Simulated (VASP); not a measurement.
Input of a VASP 6.6.1 run:

File INCAR:

```
ALGO = Normal ; EDIFF = 1E-7
ENCUT = 520 ; GGA = PE
ISIF = 2 ; ISMEAR = 0
LASPH = T ; LCHARG = F
LREAL = F ; LWAVE = F
NBANDS = 12 ; NELM = 100
PREC = Accurate ; SIGMA = 0.15
```

Contents of KPOINTS:

```
k-points
0
Gamma
  18 18 18
```

File POSCAR:

```
Cd
1.0
    0.0000000000      2.4985745373      1.8347032828
    2.4985745373      0.0000000000      1.8347032828
    2.4985745373      2.4985745373      0.0000000000
Cd
1
Direct
    0.0000000000      0.0000000000      0.0000000000
```

Potentials or basis: VASP PAW PBE potentials, release 64 (Cd).

Command:

```bash
$ cat potpaw_PBE.64/Cd/POTCAR > POTCAR
$ mpirun -np 1 vasp_std > vasp.out
```

Q: What does it give for the pressure?

A: 1.1 GPa.

Q: Estimate the band gap on the k mesh.

A: Zero (bands 6 and 7 overlap by 4.03 eV).

Stress tensor (GPa, compression positive):
```
0.86 0.00 0.00
0.00 0.86 0.00
0.00 0.00 1.57
```

Run time: the PBE single point behind this took 2.2 min (wall time) on one MPI rank of AMD EPYC 7R13. The host was shared with other jobs, which can slow a run.
